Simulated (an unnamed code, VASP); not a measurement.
**One calculation of Hf31GeO63, two programs**

```
Hf O Ge
1.0
     7.20955    7.20955    0.00000
    -7.20955    7.20955    0.00000
     0.00000    0.00000   10.52941
Hf O Ge
31 63 1
Direct
  0.00398 0.23576 0.26729
  0.24417 0.98353 0.23083
  0.00822 0.98137 0.98402
  0.24180 0.23023 0.01692
  0.00481 0.22928 0.76786
  0.24336 0.98221 0.73361
  0.00269 0.98294 0.48308
  0.23435 0.22647 0.50961
  0.00577 0.73299 0.26344
  0.24193 0.48114 0.23136
  0.00297 0.48203 0.98723
  0.24145 0.73020 0.01479
  0.00635 0.73365 0.76482
  0.23026 0.47122 0.74600
  0.00717 0.48642 0.48500
  0.23218 0.73238 0.50439
  0.50839 0.23509 0.26986
  0.74046 0.98439 0.23565
  0.50744 0.98548 0.98619
  0.73973 0.23264 0.01646
  0.50978 0.22965 0.76468
  0.74626 0.98701 0.73055
  0.50754 0.97912 0.48477
  0.73644 0.23801 0.51379
  0.51156 0.73149 0.26788
  0.73610 0.47891 0.23736
  0.50618 0.48044 0.98271
  0.74549 0.73048 0.02245
  0.53044 0.74137 0.77585
  0.74023 0.48187 0.73468
  0.73820 0.72795 0.51597
  0.14350 0.10909 0.36343
  0.39596 0.39800 0.31303
  0.14069 0.35891 0.39010
  0.40432 0.15761 0.43469
  0.10613 0.35679 0.13680
  0.34284 0.15622 0.17861
  0.10527 0.10720 0.11418
  0.33579 0.41189 0.06055
  0.14294 0.10650 0.86351
  0.40511 0.40358 0.81375
  0.13588 0.35327 0.88964
  0.40764 0.15760 0.93212
  0.10756 0.35264 0.63794
  0.33928 0.16458 0.67826
  0.10834 0.10440 0.61161
  0.14407 0.60946 0.36103
  0.40761 0.91266 0.31730
  0.14281 0.85930 0.38353
  0.40858 0.67575 0.43188
  0.10865 0.85663 0.13304
  0.34580 0.65676 0.17466
  0.10534 0.60839 0.11252
  0.34319 0.90603 0.06560
  0.14195 0.60682 0.86439
  0.41281 0.91267 0.81684
  0.14612 0.85728 0.88307
  0.39786 0.65570 0.90354
  0.10710 0.85872 0.63333
  0.31839 0.48444 0.57715
  0.11026 0.61354 0.62277
  0.34570 0.89067 0.57632
  0.63799 0.10243 0.36738
  0.91455 0.41857 0.31614
  0.66286 0.34423 0.36508
  0.90783 0.16155 0.43319
  0.59764 0.35887 0.12999
  0.83958 0.16208 0.18374
  0.60762 0.10825 0.11539
  0.83851 0.40926 0.06902
  0.64487 0.10709 0.86505
  0.90683 0.40810 0.81853
  0.63932 0.35839 0.88868
  0.90697 0.15879 0.93343
  0.62259 0.34671 0.64791
  0.84453 0.15713 0.67914
  0.60434 0.10661 0.61372
  0.84272 0.41455 0.56618
  0.65474 0.61608 0.36154
  0.90969 0.91226 0.31462
  0.64308 0.85869 0.38694
  0.91453 0.66657 0.43572
  0.60782 0.85849 0.13641
  0.84333 0.65962 0.18160
  0.60332 0.60770 0.11562
  0.84226 0.91056 0.06784
  0.64953 0.60811 0.87522
  0.91055 0.91232 0.81607
  0.64760 0.85776 0.88673
  0.91043 0.66161 0.93297
  0.61107 0.86194 0.63466
  0.84189 0.65992 0.68199
  0.60113 0.61592 0.63189
  0.84142 0.90834 0.56568
  0.48355 0.49652 0.49155
```

Alike in both runs: task single point; functional r2SCAN; k mesh 1 × 1 × 1; occupations fermi-dirac, width 0.01 eV; no spin polarisation.

|  | VASP | unnamed code |
| --- | --- | --- |
| version | VASP 6.6.1 | unnamed code |
| potentials or method | VASP PAW PBE potentials, release 64 (Hf_pv, O, Ge_d) | plane-wave PAW DFT |
| plane-wave cutoff (eV) | 580 | 500 |
| valence electrons in the cell | 702 | 1198 |

```csv
,VASP,unnamed code,unnamed code less VASP
gap on the k mesh at the Fermi level (eV),1.88,1.92,+0.040
rms of the force components (eV/Å),0.079,0.055,-0.0248
```

VASP's potentials were made for PBE, not for r2SCAN. VASP's potentials hold 702 valence electrons a cell and the unnamed code's 1198, so a difference there can come from the potentials and not from the codes.

Neither program's run includes spin-orbit coupling.

How long it took:

|  | VASP | unnamed code |
| --- | --- | --- |
| wall time | not given | 8.7 s |
| run on | 4 cores (one MPI rank each) | 4 threads |
| processor | AMD EPYC 7R13 (Zen 3) | AMD EPYC 7R13 (Zen 3) |
| GPUs | none | 1 NVIDIA H100 GPU |
| launch command | `mpirun -np 4 vasp_gam > vasp.out` | not recorded |

Each time is that of a single run on a shared host, so it is rough. A time includes anything else that the run computed. The unnamed code was a development build.
